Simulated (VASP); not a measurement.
Input of a VASP 6.6.1 run:

The input POSCAR:

```
CdSe
1.0
    0.0000000000      3.1911057595      3.1911057595
    3.1911057595      0.0000000000      3.1911057595
    3.1911057595      3.1911057595      0.0000000000
Cd Se
1 1
Direct
    0.0000000000      0.0000000000      0.0000000000
    0.2500000000      0.2500000000      0.2500000000
```

The input INCAR.step1:

```
SYSTEM = CdSe
PREC     = Accurate       ! precision mode
ENCUT    = 520            ! plane-wave cutoff, eV
EDIFF    = 1E-5           ! SCF threshold, eV
ISMEAR   = 0              ! smearing method
SIGMA    = 0.01           ! smearing width, eV
LREAL    = .FALSE.        ! projectors in reciprocal space
LASPH    = .TRUE.         ! aspherical terms in the spheres
NELM     = 60             ! most SCF steps
ALGO     = Normal         ! electronic algorithm
ISIF     = 2              ! what is computed and relaxed
LWAVE    = .TRUE.         ! write WAVECAR
NBANDS   = 16             ! bands
GGA      = PE             ! functional
```

File INCAR.step2:

```
SYSTEM = CdSe
PREC     = Accurate       ! precision mode
ENCUT    = 520            ! plane-wave cutoff, eV
EDIFF    = 1E-6           ! SCF threshold, eV
ISMEAR   = 0              ! smearing method
SIGMA    = 0.01           ! smearing width, eV
LREAL    = .FALSE.        ! projectors in reciprocal space
LASPH    = .TRUE.         ! aspherical terms in the spheres
NELM     = 60             ! most SCF steps
ALGO     = Normal         ! electronic algorithm
ISIF     = 2              ! what is computed and relaxed
LWAVE    = .FALSE.        ! write WAVECAR
LCHARG   = .TRUE.         ! write CHGCAR
GGA      = PE             ! functional
LHFCALC  = .TRUE.         ! exact exchange
HFSCREEN = 0.2079         ! screening, 1/A
PRECFOCK = Normal       
LELF     = .TRUE.         ! ELF
LVHAR    = .TRUE.       
NBANDS   = 16             ! bands
ISTART   = 1
```

File KPOINTS:

```
regular mesh
0
G
  6 6 6
  0 0 0
```

Potentials or basis: VASP PAW PBE potentials, release 64 (Cd, Se).

The run is started by

```console
$ cat potpaw_PBE.64/Cd/POTCAR potpaw_PBE.64/Se/POTCAR > POTCAR
$ cp INCAR.step1 INCAR
$ mpirun -np 1 vasp_std > vasp.out
$ cp INCAR.step2 INCAR
$ mpirun -np 1 vasp_std > vasp.out
```

Question: What does it give for the pressure?

Answer: -4.3 GPa.

Question: What does it give for the band gap on the k mesh?

Answer: 1.19 eV.

Caveat: the cell differs from its parent crystal (strain +4.0%); the cell stands under tension; the structure was generated, so it needn't be the stable form of CdSe; the PAW data sets were made with another functional, which shifts forces and pressure a little.

Time and hardware: the HSE06 single point behind this (2 atoms in its input) took 1.7 h of wall time on one MPI rank of virtual AMD Turin. The host was shared with other jobs.
